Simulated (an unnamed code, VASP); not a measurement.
# MgSe in VASP and in the unnamed code

```
Mg Se
1.0
     3.50266    0.00000    0.00000
     0.00000    1.89607    3.30581
     0.00000   -1.89607    3.30581
Mg Se
1 1
Direct
  0.50000 0.66663 0.66663
  0.00000 0.33337 0.33337
```

Change from the starting cell: species swapped into the CdAg type (Amm2, No. 38).

Alike in both runs: functional PBE; k mesh 3 × 5 × 5; occupations gaussian, width 0.15 eV; no spin polarisation.

The unnamed code relaxed the structure, and its values are those at the end. VASP's run is a single point on that final structure, the one shown.

|  | VASP | unnamed code |
| --- | --- | --- |
| version | VASP 6.6.1 | unnamed code |
| potentials or method | VASP PAW PBE potentials, release 64 (Mg, Se), cutoff 600 eV | scalar-relativistic, plane waves, PAW |
| valence electrons in the cell | 8 | 26 |

The unnamed code gave:

| Item | Value |
| --- | --- |
| gap on the k mesh at the Fermi level (eV) | 0.95 |
| least direct gap on the mesh (eV) | 1.70 |
| pressure (GPa) | 0.3 |

Q: Estimate VASP's values.

A: gap on the k mesh at the Fermi level (eV): 0.94; least direct gap on the mesh (eV): 1.68; pressure (GPa): 0.2.

VASP's potentials hold 8 valence electrons a cell and the unnamed code's 26, so a difference there can come from the potentials and not from the codes.

The k mesh is coarse, so the values compare programs but aren't converged.

How long it took:

|  | VASP | unnamed code |
| --- | --- | --- |
| wall time | not given | 40 s |
| run on | 1 core | 1 thread |
| processor | Intel Xeon 6975P-C (Granite Rapids) | Intel Xeon at 2.3 GHz |
| launch command | `mpirun -np 1 vasp_std > vasp.out` | `dft run input.yaml --threads 1 --pin off --max-ram 2304MiB --backend cpu --events-out ev --progress --plain --runs-dir out` |

Each time is that of a single run on a shared host, so it is rough. The unnamed code's time covers its whole relaxation, of 14 steps. The unnamed code was a development build.
